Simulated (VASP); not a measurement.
Input of a VASP 6.6.1 run:

Contents of INCAR:

```
PREC = Accurate ; ENCUT = 520
EDIFF = 1E-6 ; ISMEAR = 0
SIGMA = 0.15 ; LREAL = False
LASPH = True ; NELM = 60
ALGO = Normal ; ISIF = 2
LWAVE = False ; LCHARG = False
GGA = PS ; NBANDS = 12
```

File KPOINTS:

```
regular mesh
0
Gamma
  24 24 24
```

POSCAR

```
Cr
1.0
    0.0000000000      1.8400000000      1.8400000000
    1.8400000000      0.0000000000      1.8400000000
    1.8400000000      1.8400000000      0.0000000000
Cr
1
Direct
    0.0000000000      0.0000000000      0.0000000000
```

Potentials or basis: VASP PAW PBE potentials, release 64 (Cr_pv).

Launch:

```console
$ cat potpaw_PBE.64/Cr_pv/POTCAR > POTCAR
$ mpirun -np 1 vasp_std > vasp.out
```

Question: Estimate the band gap on the k mesh.

Answer: Zero (band 6 reaches 11.87 eV, above the bottom of band 7 at 9.15 eV).

Question: What does it give for the pressure?

Answer: -18.6 GPa.

Caveat: the PAW data sets were made with another functional, which shifts forces and pressure a little; the run has no spin polarisation. Spin polarisation is off, so any magnetic state and its effect on volume and gap are missing.

The PBEsol single point behind this took 28 s of wall time on one MPI rank of Intel Xeon Platinum 8488C (Sapphire Rapids). The host was shared with other jobs, which can slow a run.
